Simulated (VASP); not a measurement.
Wanted: the native input for a VASP 6.6.1 run.

* Task: relaxation of cell and atoms
* Functional: PBEsol
* Potentials or basis: VASP PAW PBE potentials, release 64 (Al)
* Cutoff: 500 eV
* k mesh: 18 × 18 × 10
* Occupations: gaussian, width 0.1 eV
* Spin: no spin polarisation
* Dipole correction: no
* Further INCAR settings: ALGO = Normal; EDIFF = 1e-07; IBRION = 2; EDIFFG = -0.002; NSW = 100; ISIF = 3

The structure of Al lies in POSCAR:

```
Al
1.0
    2.8633495052      0.0000000000      0.0000000000
   -1.4316747526      2.4797334114      0.0000000000
    0.0000000000      0.0000000000      4.6758497419
Al
2
Direct
    0.3333333333      0.6666666667      0.2500000000
    0.6666666667      0.3333333333      0.7500000000
```

This isn't the form of Al at room conditions, which is fcc.

These files were run (other wordings do the same):

INCAR

```
SYSTEM = Al
  ALGO = Normal
  EDIFF = 1E-7
  EDIFFG = -0.002
  ENCUT = 500
  GGA = PS
  GGA_COMPAT = .False.
  IBRION = 2
  ISIF = 3
  ISMEAR = 0
  LASPH = .True.
  LCHARG = .False.
  LREAL = .False.
  LWAVE = .False.
  NELM = 120
  NELMIN = 4
  NSW = 100
  PREC = Accurate
  SIGMA = 0.1
```

KPOINTS

```
k-points
0
Gamma
  18 18 10
  0 0 0
```

Potentials or basis: VASP PAW PBE potentials, release 64 (Al).

Command:

```bash
$ cat potpaw_PBE.64/Al/POTCAR > POTCAR
$ mpirun -np 1 vasp_std > vasp.out
```

It gave:

```json
{"Relaxed volume": "16.32 Å³/atom", "Relaxed cell": "a = 2.851 Å, b = 2.851 Å, c = 4.638 Å, α = 90.00°, β = 90.00°, γ = 120.00°", "Space group after relaxing (to 0.1 Å)": "P6_3/mmc (No. 194)", "Energy gained by relaxing": "1.1 meV/atom", "Ionic steps": "9", "Pressure after relaxing": "0.0 GPa", "Band gap on the k mesh": "zero (bands 3 and 4 overlap by 7.43 eV)"}
```

Caveat: the PAW data sets were made with another functional, which shifts forces and pressure a little.

Wall time 80 s on 1 thread of Intel Xeon 8481C, with other jobs on the host, peak memory 0.18 GiB.
